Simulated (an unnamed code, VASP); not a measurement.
# ZnCd2SeS2 in VASP and in the unnamed code

```
CELL_PARAMETERS angstrom
0.00000 -4.11987 0.00000
8.23975 0.00000 0.00000
-2.05994 2.05994 8.85851
ATOMIC_POSITIONS crystal
Zn 0.00000 0.50000 0.00000
Zn 0.00000 0.00000 0.00000
Cd 0.34401 0.17201 0.68803
Cd 0.34401 0.67201 0.68803
Cd 0.65599 0.32799 0.31197
Cd 0.65599 0.82799 0.31197
Se 0.25000 0.37500 0.50000
Se 0.25000 0.87500 0.50000
S 0.56987 0.03493 0.13973
S 0.56987 0.53493 0.13973
S 0.93013 0.21507 0.86027
S 0.93013 0.71507 0.86027
```

Alike in both runs: task single point; functional PBE; k mesh 4 × 2 × 4; occupations gaussian, width 0.1 eV; no spin polarisation.

```csv
,VASP,unnamed code
version,VASP 6.6.1,unnamed code
potentials or method,"VASP PAW PBE potentials, release 64 (Zn, Cd, Se, S)","scalar-relativistic, plane waves, PAW"
plane-wave cutoff (eV),500,420
valence electrons in the cell,108,160
```

|  | VASP | unnamed code | unnamed code less VASP |
| --- | --- | --- | --- |
| gap on the k mesh at the Fermi level (eV) | 0.94 | 0.93 | -0.001 |
| least direct gap on the mesh (eV) | 0.94 | 0.93 | -0.001 |
| pressure (GPa) | 0.3 | 0.0 | -0.25 |
| traceless stress, the component that is largest in VASP (GPa) | -0.11 | -0.11 | -0.008 |
| rms of the force components (eV/Å) | 0.007 | 0.001 | -0.0067 |

Atom by atom the forces differ by 0.007 eV/Å (rms over components). VASP's potentials hold 108 valence electrons a cell and the unnamed code's 160, so a difference there can come from the potentials and not from the codes.

Time and hardware:

|  | VASP | unnamed code |
| --- | --- | --- |
| wall time | not given | 37 s |
| run on | 1 core | 1 thread |
| processor | virtual AMD Turin | Intel Xeon Platinum 8488C (Sapphire Rapids) |
| launch command | `mpirun -np 1 vasp_std > vasp.out` | `dft run input.yaml --threads 1 --pin off --max-ram 2560MiB --backend cpu --events-out ev --progress --plain --runs-dir out` |

Each time is that of a single run on a host shared with other jobs, which can slow it. A run may also have computed things that aren't shown. The unnamed code was a development build.
